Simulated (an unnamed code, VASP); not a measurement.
**Two plane-wave programs on Si4Ge**

```xyz
5
Lattice="5.0866 0.0000 0.0000 -2.5433 4.4051 0.0000 0.0000 0.0000 6.6521" Properties=species:S:1:pos:R:3 pbc="T T T"
Si    3.7632    0.7640    5.1634
Si    2.5433    2.8770    5.1634
Si    1.3234    0.7640    5.1634
Si    0.0000    0.0000    0.3465
Ge    0.0000    0.0000    3.1965
```

Alike in both runs: functional PBE; k mesh 5 × 5 × 3; occupations gaussian, width 0.2 eV; no spin polarisation.

The unnamed code relaxed the structure, and its values are those at the end. VASP's run is a single point on that final structure, the one shown.

|  | VASP | unnamed code |
| --- | --- | --- |
| version | VASP 6.6.1 | unnamed code |
| potentials or method | VASP PAW PBE potentials, release 64 (Si, Ge_d) | scalar-relativistic, plane waves, PAW |
| plane-wave cutoff (eV) | 500 | 420 |
| valence electrons in the cell | 30 | 30 |

```csv
,VASP,unnamed code,unnamed code less VASP
gap on the k mesh at the Fermi level (eV),none,none,-
pressure (GPa),-0.1,-0.1,+0.05
rms of the force components (eV/Å),0.028,0.025,-0.0025
```

A gap of «none» marks a metal or a gap that the smearing closes. With one functional, cell and mesh, what is left measures potentials, basis and numerics.

Run times:

- unnamed code: 16 s of wall time on 1 thread of an AMD EPYC 9R45 (Zen 5), started by `dft run input.yaml --threads 1 --pin off --max-ram 2560MiB --backend cpu --events-out ev --progress --plain --runs-dir out`.

Each time is that of a single run on a host shared with other jobs, which can slow it. The unnamed code's time covers its whole relaxation, of 15 steps. The unnamed code was a development build.
